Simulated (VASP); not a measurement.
# Mg3CdS2 (P-3m1) in VASP: further runs

The runs below take Mg3CdS2 through single point, relaxation of shape and atoms at fixed volume, with PBE.

Everything below comes from runs of VASP 6.6.1. Logs are shortened: lines on timing, memory, paths and dates and some standing lists are left out, and cuts for length are marked.

### Step 1. The cell of the first run

The structure is trigonal, space group P-3m1 (No. 164). The conventional cell has a = 3.638 Å, b = 3.638 Å, c = 10.724 Å, α = 90.00°, β = 90.00°, γ = 120.00°. Within 3.4 Å of Mg (site symmetry -3m) lie 6 S at 2.60 Å. Mg (site symmetry 3m) has 3 S at 2.59 Å and 3 Cd at 3.13 Å within 3.4 Å. Within 4.1 Å of Cd (site symmetry -3m) lie 6 Mg at 3.13 Å and 6 Cd at 3.64 Å. Within 3.4 Å of S (site symmetry 3m) lie 6 Mg at 2.59 to 2.60 Å.

### Step 2. Single point, PBE

INCAR reads:

```
ALGO = Normal
EDIFF = 1E-6
ENCUT = 600
GGA = PE
GGA_COMPAT = False
ISIF = 2
ISMEAR = 0
LASPH = True
LCHARG = False
LREAL = False
LWAVE = False
NBANDS = 24
NELM = 120
PREC = Accurate
SIGMA = 0.2
```

KPOINTS reads:

```
k-points
0
Gamma
  5 5 2
```

POSCAR reads:

```
Mg3CdS2
1.0
    3.6379024543      0.0000000000      0.0000000000
   -1.8189512271      3.1505159419      0.0000000000
    0.0000000000      0.0000000000     10.7242544716
Mg Cd S
3 1 2
Direct
    0.0000000000      0.0000000000      0.5000000000
    0.3333333333      0.6666666667      0.2159020555
    0.6666666667      0.3333333333      0.7840979445
    0.0000000000      0.0000000000      0.0000000000
    0.3333333333      0.6666666667      0.6422311809
    0.6666666667      0.3333333333      0.3577688191
```

Potentials or basis: VASP PAW PBE potentials, release 64 (Mg, Cd, S).

Started as:

```sh
$ cat potpaw_PBE.64/Mg/POTCAR potpaw_PBE.64/Cd/POTCAR potpaw_PBE.64/S/POTCAR > POTCAR
$ mpirun -np 1 vasp_std > vasp.out
```

OUTCAR:

```text
EDIFF = 1E-6
   ENCUT = 600
   GGA = PE
   ISIF = 2
   ISMEAR = 0
   LASPH = True
   LREAL = False
   NELM = 120
   PREC = Accurate

 ion  position               nearest neighbor table
   1  0.000  0.000  0.500-   5 2.60   6 2.60   5 2.60   6 2.60   6 2.60   5 2.60
   2  0.333  0.667  0.216-   6 2.59   6 2.59   6 2.59   4 3.13   4 3.13   4 3.13
   3  0.667  0.333  0.784-   5 2.59   5 2.59   5 2.59   4 3.13   4 3.13   4 3.13
   4  0.000  0.000  0.000-   2 3.13   3 3.13   2 3.13   3 3.13   3 3.13   2 3.13
   5  0.333  0.667  0.642-   3 2.59   3 2.59   3 2.59   1 2.60   1 2.60   1 2.60
   6  0.667  0.333  0.358-   2 2.59   2 2.59   2 2.59   1 2.60   1 2.60   1 2.60

  LATTYP: Found a hexagonal cell.
 ALAT       =     3.6379024543
 C/A-ratio  =     2.9479224928

  Lattice vectors:

 A1 = (   3.6379024543,   0.0000000000,   0.0000000000)
 A2 = (  -1.8189512271,   3.1505159419,   0.0000000000)
 A3 = (   0.0000000000,   0.0000000000,  10.7242544716)

Analysis of symmetry for initial positions (statically):
=====================================================================
 Subroutine PRICEL returns:
 Original cell was already a primitive cell.

 Routine SETGRP: Setting up the symmetry group for a
 hexagonal supercell.

 Subroutine GETGRP returns: Found 12 space group operations
 (whereof 12 operations were pure point group operations)
 out of a pool of 24 trial point group operations.

The static configuration has the point symmetry D_3d.

Analysis of symmetry for dynamics (positions and initial velocities):
=====================================================================
 Subroutine PRICEL returns:
 Original cell was already a primitive cell.

 Routine SETGRP: Setting up the symmetry group for a
 hexagonal supercell.

 Subroutine GETGRP returns: Found 12 space group operations
 (whereof 12 operations were pure point group operations)
 out of a pool of 24 trial point group operations.

The dynamic configuration has the point symmetry D_3d.

 Subroutine INISYM returns: Found 12 space group operations
 (whereof 12 operations are pure point group operations),
 and found     1 'primitive' translations

[... 85 lines left out ...]
   ENCUT  =  600.0 eV  44.10 Ry    6.64 a.u.   7.27  7.27 21.42*2*pi/ulx,y,z
   NELM   =    120;   NELMIN=  2; NELMDL= -5     # of ELM steps
   EDIFF  = 0.1E-05   stopping-criterion for ELM
   LREAL  =      F    real-space projection
   EDIFFG = 0.1E-04   stopping-criterion for IOM
   NSW    =      0    number of steps for IOM
   IBRION =     -1    ionic relax: 0-MD 1-quasi-New 2-CG
   NFREE  =      0    steps in history (QN), initial steepest desc. (CG)
   ISIF   =      2    stress and relaxation
   ISYM   =      2    0-nonsym 1-usesym 2-fastsym
   POTIM  = 0.5000    time-step for ionic-motion
   TEBEG  =    0.0;   TEEND  =   0.0 temperature during run
   PSTRESS=    0.0 pullay stress
   NELECT =      30.0000    total number of electrons
   NUPDOWN=      -1.0000    fix difference up-down
   EMIN   =  10.00;   EMAX   =-10.00  energy-range for DOS
   EFERMI =   0.00;   METHOD = LEGACY
   ISMEAR =     0;   SIGMA  =   0.20  broadening in eV -4-tet -1-fermi 0-gaus
   EFERMI_NEDOS =   21; number of points for ismear=-14 and -15
   IALGO  =     38    algorithm
   IMIX   =      4    mixing-type and parameters
     AMIX     =   0.40;   BMIX     =  1.00
     AMIX_MAG =   1.60;   BMIX_MAG =  1.00
  volume/ion in A,a.u.               =      20.49       138.24
  Fermi-wavevector in a.u.,A,eV,Ry     =   1.023093  1.933366 14.241493  1.046720
  Thomas-Fermi vector in A             =   2.156808
   LORBIT       =      0    0 simple, 1 ext, 2 COOP (PROOUT), +10 PAW based schemes
   GGA     = PE    functional components
   LHFCALC =     F    Hartree Fock is set to
   AEXX    =    0.0000 exact exchange contribution
   IVDW    =     0    specifies the selected vdW correction
   LEPSILON=     F    determine dielectric tensor
   LRPA    =     F    only Hartree local field effects (RPA)
 non-spin polarized calculation
 Gauss-broadening in eV      SIGMA  =   0.20
  energy-cutoff  :      600.00
  volume of cell :      122.91
 maximum number of plane-waves:      4134
 NGX is ok and might be reduce to    30

 number of electron      30.0000004 magnetization

 Free energy of the ion-electron system (eV)
  ---------------------------------------------------
  ext. energy  EPLUGINS =         0.00000000
  ---------------------------------------------------
  free energy    TOTEN  =       -18.84599618 eV

  energy without entropy =      -18.83693201  energy(sigma->0) =      -18.84146409

 E-fermi :   3.8892     XC(G=0):  -9.4050

 val. band max:        3.6451625290   @ k =   0.2000   0.2000   0.5000
 cond. band min:       4.1356774805   @ k =   0.4000  -0.0000   0.0000
 fundamental gap:      0.4905149516
 Fermi energy:         3.8892124416

 k-point     1 :       0.0000    0.0000    0.0000
  band No.  band energies     occupation
      1     -10.4331      2.00000
      2      -9.8141      2.00000
      3      -4.5760      2.00000
      4      -4.4548      2.00000
      5      -4.4548      2.00000
      6      -4.3453      2.00000
[... 259 lines left out ...]
     23       9.2596      0.00000
     24       9.9169      0.00000

------------------------ aborting loop because EDIFF is reached ----------------------------------------

  FORCE on cell =-STRESS in cart. coord.  units (eV):
  Direction    XX          YY          ZZ          XY          YZ          ZX
  --------------------------------------------------------------------------------------
  -------------------------------------------------------------------------------------
  Total       -0.2646422     -0.2646422     -0.0384534     -0.0000000      0.0000000      0.0000000
  in kB       -3.4496085     -3.4496085     -0.5012396     -0.0000000      0.0000000      0.0000000
  external PRESSURE =      -2.4668189 kB  Pullay stress =       0.0000000 kB

 VOLUME and BASIS-vectors are now :
 -----------------------------------------------------------------------------
  energy-cutoff  :      600.00
  volume of cell :      122.91
      direct lattice vectors                 reciprocal lattice vectors
     3.637902454  0.000000000  0.000000000     0.274883676  0.158704164  0.000000000
    -1.818951227  3.150515942  0.000000000     0.000000000  0.317408329  0.000000000
     0.000000000  0.000000000 10.724254472     0.000000000  0.000000000  0.093246575

 POSITION                                       TOTAL-FORCE (eV/Angst)
 -----------------------------------------------------------------------------------
      0.00000      0.00000      5.36213         0.000000      0.000000      0.000000
     -0.00000      2.10034      2.31539         0.000000      0.000000     -0.027348
      1.81895      1.05017      8.40887         0.000000      0.000000      0.027348
      0.00000      0.00000      0.00000         0.000000      0.000000      0.000000
     -0.00000      2.10034      6.88745         0.000000      0.000000     -0.031588
      1.81895      1.05017      3.83680        -0.000000     -0.000000      0.031588
 -----------------------------------------------------------------------------------
    total drift:                                0.000000     -0.000000      0.000000

  FREE ENERGIE OF THE ION-ELECTRON SYSTEM (eV)
  ---------------------------------------------------
  free  energy   TOTEN  =       -18.8459961813 eV

  energy  without entropy=      -18.8369320072  energy(sigma->0) =      -18.84146409
```

Run time: 81 s. Hardware: 1 thread of Intel Xeon 8481C, shared host; peak memory 0.27 GiB.

What came out:

```
Free energy            : -18.8460 eV
Pressure               : -0.2 GPa
Largest force          : 0.032 eV/Å
Band gap on the k mesh : 0.49 eV (least direct gap 0.64 eV)
```

Forces in eV/Å, atoms in the order of the input:
```
Mg   0.000  0.000  0.000
Mg   0.000  0.000 -0.027
Mg   0.000  0.000  0.027
Cd   0.000  0.000  0.000
S    0.000  0.000 -0.032
S    0.000  0.000  0.032
```

Stress tensor (GPa, compression positive):
```
-0.34  0.00  0.00
 0.00 -0.34  0.00
 0.00  0.00 -0.05
```

A k mesh can miss the band edges.

### Step 3. Relaxation of shape and atoms at fixed volume, PBE (21.66 Å³/atom)

This run uses another cell than the first one, of 21.66 Å³/atom.

INCAR reads:

```
SYSTEM = Mg3CdS2
ALGO = Normal
EDIFF = 1E-7
EDIFFG = -0.01
ENCUT = 600
GGA = PE
GGA_COMPAT = .FALSE.
IBRION = 2
ISIF = 4
ISMEAR = 0
LASPH = .TRUE.
LCHARG = .FALSE.
LREAL = .FALSE.
LWAVE = .FALSE.
NELM = 120
NELMIN = 4
NSW = 50
PREC = Accurate
SIGMA = 0.1
```

KPOINTS reads:

```
k-points
0
G
  12 12 4
  0 0 0
```

POSCAR reads:

```
Mg3CdS2
1.0
    3.6985812303      0.0000000000      0.0000000000
   -1.8492906151      3.2030653034      0.0000000000
    0.0000000000      0.0000000000     10.9681460811
Mg Cd S
3 1 2
Direct
    0.0000000000      0.0000000000      0.5000000000
    0.3333333333      0.6666666667      0.2170768841
    0.6666666667      0.3333333333      0.7829231159
    0.0000000000      0.0000000000      0.0000000000
    0.3333333333      0.6666666667      0.6412989242
    0.6666666667      0.3333333333      0.3587010758
```

Potentials or basis: VASP PAW PBE potentials, release 64 (Mg, Cd, S).

Started as:

```sh
$ cat potpaw_PBE.64/Mg/POTCAR potpaw_PBE.64/Cd/POTCAR potpaw_PBE.64/S/POTCAR > POTCAR
$ mpirun -np 1 vasp_std > vasp.out
```

Run time: 9.9 min. Hardware: 1 thread of Oxide Virtual Turin-like, shared host; peak memory 0.41 GiB.

The run converged. Its results:

```yaml
Free_energy: -18.7278 eV
Energy_gained_by_relaxing: 0.3 meV/atom
Ionic_steps: 5
Pressure_after_relaxing: -2.8 GPa
Largest_force_after_relaxing: 0.003 eV/Å
Band_gap_on_the_k_mesh: zero (bands 15 and 16 overlap by 0.25 eV)
```

Forces on the atoms (eV/Å):
```
Mg   0.000  0.000  0.000
Mg   0.000  0.000  0.002
Mg   0.000  0.000 -0.002
Cd   0.000  0.000  0.000
S    0.000  0.000 -0.003
S    0.000  0.000  0.003
```

Step by step:
```tsv
step	energy change (eV)	largest force (eV/Å)	pressure (GPa)	volume (Å³)
1	0.0000	0.0850	-2.90	129.94
2	-0.0007	0.0585	-2.87	129.94
3	-0.0012	0.0373	-2.81	129.94
4	-0.0015	0.0250	-2.80	129.94
5	-0.0017	0.0033	-2.78	129.94
```

Final structure:
```
Mg Cd S
1.0
     3.69958    0.00000    0.00000
    -1.84979    3.20393    0.00000
     0.00000    0.00000   10.96225
Mg Cd S
3 1 2
Cartesian
  0.0000 0.0000 5.4811
  0.0000 2.1360 2.3977
  1.8498 1.0680 8.5645
  0.0000 0.0000 0.0000
  0.0000 2.1360 7.0216
  1.8498 1.0680 3.9407
```

Levels at points of the mesh, in eV from the Fermi level:
```
           k point  band 12  band 13  band 14  band 15  band 16  band 17  band 18  band 19
(0.00, 0.00, 0.00)    -2.37    -2.11    -2.11    -1.10     1.22     2.75     4.15     5.36
(0.50, 0.00, 0.00)    -3.33    -2.84    -2.13    -1.29     0.07     0.84     2.54     2.92
(0.00, 0.00, 0.50)    -2.37    -2.15    -2.11    -2.11     2.44     2.53     3.59     5.38
(0.50, 0.00, 0.50)    -3.33    -2.84    -2.28    -1.50     0.37     1.74     1.79     2.82
```

Caveat: semilocal functionals underestimate gaps, and a narrow one can read as zero.

The gap in the log of VASP goes by the Fermi energy; the results here count the filled bands.